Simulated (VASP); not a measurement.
# GaBiO2 (P4/mmm) in VASP: a series of runs

The runs below take GaBiO2 through relaxation of cell and atoms, with PBE.

All numbers are computed with VASP 6.6.1; they aren't measurements. Logs are shortened: lines on timing, memory, paths and dates and some standing lists are left out, and cuts for length are marked.

### 1 The cell of the first run

It takes space group P4/mmm (No. 123, tetragonal). The conventional cell has a = 3.707 Å, b = 3.707 Å, c = 4.989 Å, α = 90.00°, β = 90.00°, γ = 90.00°. Ga (site symmetry 4/mmm) has 6 O at 2.49 to 2.62 Å within 3.3 Å. Within 3.3 Å of Bi (site symmetry 4/mmm) lie 6 O at 2.49 to 2.62 Å. O (site symmetry 4/mmm) has 2 Ga at 2.49 Å and 4 Bi at 2.62 Å within 3.3 Å. Within 3.3 Å of O (site symmetry 4/mmm) lie 2 Bi at 2.49 Å and 4 Ga at 2.62 Å.

The cell was generated, and may not be a known phase.

### 2 Relaxation of cell and atoms, PBE

File INCAR:

```
  PREC = Accurate
  ENCUT = 600
  EDIFF = 1E-7
  ISMEAR = 0
  SIGMA = 0.15
  LREAL = F
  LASPH = T
  NELM = 120
  ALGO = Normal
  ISIF = 3
  LWAVE = F
  LCHARG = F
  GGA = PE
  IBRION = 2
  NSW = 36
  EDIFFG = -0.08
  GGA_COMPAT = F
  NELMIN = 4
```

File KPOINTS:

```
Automatic mesh
0
Gamma
  4 4 3
```

File POSCAR:

```
GaBiO2
1.0
    3.7066618700      0.0000000000      0.0000000000
    0.0000000000      3.7066618700      0.0000000000
    0.0000000000      0.0000000000      4.9889545400
Ga Bi O
1 1 2
Direct
    0.0000000000      0.0000000000      0.0000000000
    0.5000000000      0.5000000000      0.5000000000
    0.0000000000      0.0000000000      0.5000000000
    0.5000000000      0.5000000000      0.0000000000
```

Potentials or basis: VASP PAW PBE potentials, release 64 (Ga_d, Bi_d, O).

On the command line:

```sh
> cat potpaw_PBE.64/Ga_d/POTCAR potpaw_PBE.64/Bi_d/POTCAR potpaw_PBE.64/O/POTCAR > POTCAR
> mpirun -np 1 vasp_std > vasp.out
```

OUTCAR:

```text
PREC = Accurate
   ENCUT = 600
   EDIFF = 1E-7
   ISMEAR = 0
   LREAL = F
   LASPH = T
   NELM = 120
   ISIF = 3
   GGA = PE
   IBRION = 2
   NSW = 36
   EDIFFG = -0.08
   NELMIN = 4

 ion  position               nearest neighbor table
   1  0.000  0.000  0.000-
   2  0.500  0.500  0.500-   4 2.49   4 2.49   3 2.62   3 2.62   3 2.62   3 2.62
   3  0.000  0.000  0.500-   2 2.62   2 2.62   2 2.62   2 2.62
   4  0.500  0.500  0.000-   2 2.49   2 2.49

  LATTYP: Found a simple tetragonal cell.
 ALAT       =     3.7066618700
 C/A-ratio  =     1.3459427148

  Lattice vectors:

 A1 = (   3.7066618700,   0.0000000000,   0.0000000000)
 A2 = (   0.0000000000,   3.7066618700,   0.0000000000)
 A3 = (   0.0000000000,   0.0000000000,   4.9889545400)

Analysis of symmetry for initial positions (statically):
=====================================================================
 Subroutine PRICEL returns:
 Original cell was already a primitive cell.

 Routine SETGRP: Setting up the symmetry group for a
 simple tetragonal supercell.

 Subroutine GETGRP returns: Found 16 space group operations
 (whereof 16 operations were pure point group operations)
 out of a pool of 16 trial point group operations.

The static configuration has the point symmetry D_4h.

Analysis of symmetry for dynamics (positions and initial velocities):
=====================================================================
 Subroutine PRICEL returns:
 Original cell was already a primitive cell.

 Routine SETGRP: Setting up the symmetry group for a
 simple tetragonal supercell.

 Subroutine GETGRP returns: Found 16 space group operations
 (whereof 16 operations were pure point group operations)
 out of a pool of 16 trial point group operations.

The dynamic configuration has the point symmetry D_4h.

 Subroutine INISYM returns: Found 16 space group operations
 (whereof 16 operations are pure point group operations),
 and found     1 'primitive' translations

----------------------------------------------------------------------------------------

                                     Primitive cell

  volume of cell :      68.5450

  direct lattice vectors                    reciprocal lattice vectors
     3.706661870  0.000000000  0.000000000     0.269784522  0.000000000  0.000000000
[... 65 lines left out ...]
   NGX,Y,Z   is equivalent  to a cutoff of  13.46, 13.46, 13.33 a.u.
   NGXF,Y,Z  is equivalent  to a cutoff of  26.91, 26.91, 26.66 a.u.
 SYSTEM =  unknown system
   PREC   = accura    normal or accurate (medium, high low for compatibility)
   ISTART =      0    job   : 0-new  1-cont  2-samecut
   ICHARG =      2    charge: 1-file 2-atom 10-const
   ISPIN  =      1    spin polarized calculation?
   LNONCOLLINEAR =      F non collinear calculations
   LSORBIT =      F    spin-orbit coupling
   LASPH  =      T    aspherical Exc in radial PAW
   ENCUT  =  600.0 eV  44.10 Ry    6.64 a.u.   7.40  7.40  9.96*2*pi/ulx,y,z
   NELM   =    120;   NELMIN=  4; NELMDL= -5     # of ELM steps
   EDIFF  = 0.1E-06   stopping-criterion for ELM
   LREAL  =      F    real-space projection
   EDIFFG = -.8E-01   stopping-criterion for IOM
   NSW    =     36    number of steps for IOM
   IBRION =      2    ionic relax: 0-MD 1-quasi-New 2-CG
   NFREE  =      1    steps in history (QN), initial steepest desc. (CG)
   ISIF   =      3    stress and relaxation
   ISYM   =      2    0-nonsym 1-usesym 2-fastsym
   POTIM  = 0.5000    time-step for ionic-motion
   TEBEG  =    0.0;   TEEND  =   0.0 temperature during run
   PSTRESS=    0.0 pullay stress
   NELECT =      40.0000    total number of electrons
   NUPDOWN=      -1.0000    fix difference up-down
   EMIN   =  10.00;   EMAX   =-10.00  energy-range for DOS
   EFERMI =   0.00;   METHOD = LEGACY
   ISMEAR =     0;   SIGMA  =   0.15  broadening in eV -4-tet -1-fermi 0-gaus
   EFERMI_NEDOS =   21; number of points for ismear=-14 and -15
   IALGO  =     38    algorithm
   IMIX   =      4    mixing-type and parameters
     AMIX     =   0.40;   BMIX     =  1.00
     AMIX_MAG =   1.60;   BMIX_MAG =  1.00
  volume/ion in A,a.u.               =      17.14       115.64
  Fermi-wavevector in a.u.,A,eV,Ry     =   1.368053  2.585246 25.464251  1.871570
  Thomas-Fermi vector in A             =   2.494051
   LORBIT       =      0    0 simple, 1 ext, 2 COOP (PROOUT), +10 PAW based schemes
   GGA     = PE    functional components
   LHFCALC =     F    Hartree Fock is set to
   AEXX    =    0.0000 exact exchange contribution
   IVDW    =     0    specifies the selected vdW correction
   LEPSILON=     F    determine dielectric tensor
   LRPA    =     F    only Hartree local field effects (RPA)
 conjugate gradient relaxation of ions
 non-spin polarized calculation
 Gauss-broadening in eV      SIGMA  =   0.15
  energy-cutoff  :      600.00
  volume of cell :       68.54
 maximum number of plane-waves:      2323
 NGX is ok and might be reduce to    30

--------------------------------------- Ionic step        1  -------------------------------------------

 number of electron      39.9999978 magnetization

 Free energy of the ion-electron system (eV)
  ---------------------------------------------------
  ext. energy  EPLUGINS =         0.00000000
  ---------------------------------------------------
  free energy    TOTEN  =       -19.45008282 eV

  energy without entropy =      -19.44856282  energy(sigma->0) =      -19.44932282

------------------------ aborting loop because EDIFF is reached ----------------------------------------

  FORCE on cell =-STRESS in cart. coord.  units (eV):
  Direction    XX          YY          ZZ          XY          YZ          ZX
  --------------------------------------------------------------------------------------
  -------------------------------------------------------------------------------------
  Total       -3.0823224     -3.0823224     -3.2480292      0.0000000     -0.0000000      0.0000000
  in kB      -72.0465436    -72.0465436    -75.9197947      0.0000000     -0.0000000      0.0000000
  external PRESSURE =     -73.3376273 kB  Pullay stress =       0.0000000 kB
[... 101 lines left out ...]
--------------------------------------- Ionic step        4  -------------------------------------------

 number of electron      40.0000010 magnetization

 Free energy of the ion-electron system (eV)
  ---------------------------------------------------
  ext. energy  EPLUGINS =         0.00000000
  ---------------------------------------------------
  free energy    TOTEN  =       -19.59055596 eV

  energy without entropy =      -19.58997669  energy(sigma->0) =      -19.59026632

 E-fermi :   7.0239     XC(G=0): -10.9027

 val. band max:        6.7238374003   @ k =   0.2500   0.2500   0.3333
 cond. band min:       7.3046706217   @ k =   0.5000   0.0000   0.0000
 fundamental gap:      0.5808332213
 Fermi energy:         7.0238736242

 k-point     1 :       0.0000    0.0000    0.0000
  band No.  band energies     occupation
      1     -17.2018      2.00000
      2     -17.1560      2.00000
      3     -17.0488      2.00000
      4     -17.0396      2.00000
      5     -17.0396      2.00000
      6     -12.5355      2.00000
[... 344 lines left out ...]
  FREE ENERGIE OF THE ION-ELECTRON SYSTEM (eV)
  ---------------------------------------------------
  free  energy   TOTEN  =       -19.5905559585 eV

  energy  without entropy=      -19.5899766888  energy(sigma->0) =      -19.59026632

 reached required accuracy - stopping structural energy minimisation
```

OSZICAR:

```text
N       E                     dE             d eps       ncg     rms          rms(c)
DAV:   1     0.420507352990E+03    0.42051E+03   -0.22876E+04   632   0.265E+03
DAV:   2     0.265408251785E+02   -0.39397E+03   -0.38708E+03   680   0.598E+02
DAV:   3    -0.215389464982E+02   -0.48080E+02   -0.47282E+02   672   0.182E+02
[... 45 lines left out ...]
DAV:   4    -0.195905270452E+02    0.12261E-02   -0.32108E-03   760   0.482E-01    0.201E-02
DAV:   5    -0.195905549455E+02   -0.27900E-04   -0.37242E-04   632   0.171E-01    0.110E-02
DAV:   6    -0.195905559034E+02   -0.95791E-06   -0.17980E-05   848   0.341E-02    0.455E-03
DAV:   7    -0.195905559750E+02   -0.71559E-07   -0.15956E-06   728   0.110E-02    0.174E-03
DAV:   8    -0.195905559585E+02    0.16522E-07   -0.24291E-07   424   0.385E-03
   4 F= -.19590556E+02 E0= -.19590266E+02  d E =-.245550E-02
```

CONTCAR:

```text
GaBiO2
   1.00000000000000
     3.5946193879221413    0.0000000000000000    0.0000000000000000
    -0.0000000000000000    3.5946193879221413   -0.0000000000000000
     0.0000000000000000   -0.0000000000000000    4.8676480481026267
  Ga              Bi              O
     1     1     2
Direct
     0.0000000000000000    1.0000000000000000    1.0000000000000000
     0.5000000000000000    0.5000000000000000    0.5000000000000000
     1.0000000000000000    0.0000000000000000    0.5000000000000000
     0.5000000000000000    0.5000000000000000    1.0000000000000000

  0.00000000E+00  0.00000000E+00  0.00000000E+00
  0.00000000E+00  0.00000000E+00  0.00000000E+00
  0.00000000E+00  0.00000000E+00  0.00000000E+00
  0.00000000E+00  0.00000000E+00  0.00000000E+00
```

Wall time 81 s (1 thread of Intel Xeon 8481C, shared host); peak memory 0.21 GiB.

What came out:

```
Free energy                           : -19.5906 eV
Relaxed volume                        : 15.72 Å³/atom
Relaxed cell                          : a = 3.595 Å, b = 3.595 Å, c = 4.868 Å, α = 90.00°, β = 90.00°, γ = 90.00°
Space group after relaxing (to 0.1 Å) : P4/mmm (No. 123)
Energy gained by relaxing             : 35.1 meV/atom
Ionic steps                           : 4
Pressure after relaxing               : 0.0 GPa
Band gap on the k mesh                : 0.58 eV (least direct gap 0.72 eV)
```

Stress tensor (GPa, compression positive):
```
-0.24  0.00  0.00
 0.00 -0.24  0.00
 0.00  0.00  0.53
```

Step by step:
| step | energy change (eV) | largest force (eV/Å) | pressure (GPa) | volume (Å³) |
| --- | --- | --- | --- | --- |
| 1 | 0.0000 | 0.0000 | -7.33 | 68.54 |
| 2 | -0.1173 | 0.0000 | 3.52 | 61.05 |
| 3 | -0.1380 | 0.0000 | -0.03 | 62.98 |
| 4 | -0.1405 | 0.0000 | 0.01 | 62.90 |

Final structure:
```
CELL_PARAMETERS angstrom
3.59462 0.00000 0.00000
0.00000 3.59462 0.00000
0.00000 0.00000 4.86765
ATOMIC_POSITIONS crystal
Ga 0.00000 0.00000 0.00000
Bi 0.50000 0.50000 0.50000
O 0.00000 0.00000 0.50000
O 0.50000 0.50000 0.00000
```

Caveat: the k points lie up to 0.44 Å⁻¹ apart in the final cell; spin-orbit coupling is left out, which moves the levels of the heavy elements.

### 3 Relaxation of cell and atoms, PBE

This run uses another cell than the first one, of 18.50 Å³/atom.

File INCAR:

```
PREC = Accurate ; ENCUT = 600
EDIFF = 1E-7 ; ISMEAR = 0
SIGMA = 0.15 ; LREAL = False
LASPH = True ; NELM = 120
ALGO = Normal ; ISIF = 3
LWAVE = False ; LCHARG = False
GGA = PE ; IBRION = 2
NSW = 36 ; EDIFFG = -0.08
GGA_COMPAT = False ; NELMIN = 4
```

KPOINTS is that of step 2.

File POSCAR:

```
GaBiO2
1.0
    4.1058838700      0.0000000000      0.0000000000
    0.0000000000      4.1058838700      0.0000000000
    0.0000000000      0.0000000000      4.3895528700
Ga Bi O
1 1 2
Direct
    0.5000000000      0.5000000000      0.0000000000
    0.5000000000      0.5000000000      0.5000000000
    0.0000000000      0.5000000000      0.5000000000
    0.5000000000      0.0000000000      0.5000000000
```

Potentials or basis: VASP PAW PBE potentials, release 64 (Ga_d, Bi_d, O).

On the command line:

```sh
> cat potpaw_PBE.64/Ga_d/POTCAR potpaw_PBE.64/Bi_d/POTCAR potpaw_PBE.64/O/POTCAR > POTCAR
> mpirun -np 1 vasp_std > vasp.out
```

Wall time 4.9 min (1 thread of Intel Xeon (Emerald Rapids), shared host); peak memory 0.23 GiB.

Results (log left out):

* Free energy: -16.9144 eV
* Relaxed volume: 26.60 Å³/atom
* Relaxed cell: a = 4.345 Å, b = 4.345 Å, c = 5.636 Å, α = 90.00°, β = 90.00°, γ = 90.00°
* Space group after relaxing (to 0.1 Å): P4/mmm (No. 123)
* Energy gained by relaxing: 989.8 meV/atom
* Ionic steps: 8
* Pressure after relaxing: 0.1 GPa
* Band gap on the k mesh: zero (bands 20 and 21 overlap by 0.33 eV)

The path:
| step | energy change (eV) | largest force (eV/Å) | pressure (GPa) | volume (Å³) |
| --- | --- | --- | --- | --- |
| 1 | 0.0000 | 0.0000 | 38.18 | 74.00 |
| 2 | -3.3353 | 0.0000 | -7.39 | 129.22 |
| 3 | -3.9327 | 0.0000 | 0.35 | 105.11 |
| 4 | -3.9425 | 0.0000 | -1.04 | 108.13 |
| 5 | -3.9430 | 0.0000 | -0.71 | 107.38 |
| 6 | -3.9575 | 0.0000 | 0.52 | 105.46 |
| 7 | -3.9578 | 0.0000 | 0.35 | 105.71 |
| 8 | -3.9592 | 0.0000 | 0.05 | 106.42 |

Final structure:
```
CELL_PARAMETERS angstrom
4.34540 0.00000 0.00000
0.00000 4.34540 0.00000
0.00000 0.00000 5.63574
ATOMIC_POSITIONS crystal
Ga 0.50000 0.50000 0.00000
Bi 0.50000 0.50000 0.50000
O 0.00000 0.50000 0.50000
O 0.50000 0.00000 0.50000
```

Levels at points of the mesh, in eV from the Fermi level:
| k point | band 17 | band 18 | band 19 | band 20 | band 21 | band 22 | band 23 | band 24 |
| --- | --- | --- | --- | --- | --- | --- | --- | --- |
| (0.00, 0.00, 0.00) | -4.15 | -1.26 | -0.88 | -0.88 | 0.44 | 2.60 | 2.60 | 5.52 |
| (0.50, 0.00, 0.00) | -1.74 | -1.59 | -0.99 | -0.15 | 0.21 | 0.80 | 2.84 | 6.19 |
| (0.50, 0.50, 0.00) | -1.54 | -1.54 | -1.36 | -0.08 | 0.35 | 0.35 | 2.33 | 5.42 |

Caveat: the k points lie up to 0.37 Å⁻¹ apart in the final cell; the volume moved by over 15 % at a fixed basis, so the end points are rough; spin-orbit coupling is left out, which moves the levels of the heavy elements.

The gap in the log of VASP goes by the Fermi energy; the results here count the filled bands.